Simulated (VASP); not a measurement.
Input of a VASP 6.6.1 run:

INCAR

```
SYSTEM = Ac2S
PREC = Accurate
ENCUT = 520
EDIFF = 1E-6
ISMEAR = 0
SIGMA = 0.05
LREAL = .False.
LASPH = .True.
NELM = 100
ALGO = Fast
ISIF = 2
LWAVE = .False.
LCHARG = .False.
GGA = PS
NBANDS = 21
```

File KPOINTS:

```
Automatic mesh
0
Gamma
  8 8 8
  0 0 0
```

File POSCAR:

```
Ac2S
1.0
    0.0000000000      3.6161892968      3.6161892968
    3.6161892968      0.0000000000      3.6161892968
    3.6161892968      3.6161892968      0.0000000000
Ac S
2 1
Direct
    0.2500000000      0.2500000000      0.2500000000
    0.7776534196      0.7223465804      0.7776534196
    0.0000000000      0.0000000000      0.0000000000
```

Potentials or basis: VASP PAW PBE potentials, release 64 (Ac, S).

Run with:

```sh
$ cat potpaw_PBE.64/Ac/POTCAR potpaw_PBE.64/S/POTCAR > POTCAR
$ mpirun -np 1 vasp_std > vasp.out
```

Problem. Estimate the largest force.

Solution. 1.119 eV/Å.

Problem. Predict the band gap on the k mesh.

Solution. Zero (bands 14 and 15 overlap by 1.78 eV).

Problem. What does it give for the pressure?

Solution. 0.4 GPa.

Stress tensor (GPa, compression positive):
```
0.16 0.00 0.88
0.00 0.94 0.00
0.88 0.00 0.16
```

Caveat: the cell differs from its parent crystal (atom 2 (Ac) moved 0.2 Å along y); the PAW data sets were made with another functional, which shifts forces and pressure a little; spin-orbit coupling is left out, which moves the levels of the heavy elements.

Run time: the PBEsol single point behind this (3 atoms in its input) took 5.4 min on one MPI rank of Intel Xeon 6975P-C (Granite Rapids). The host was shared with other jobs.
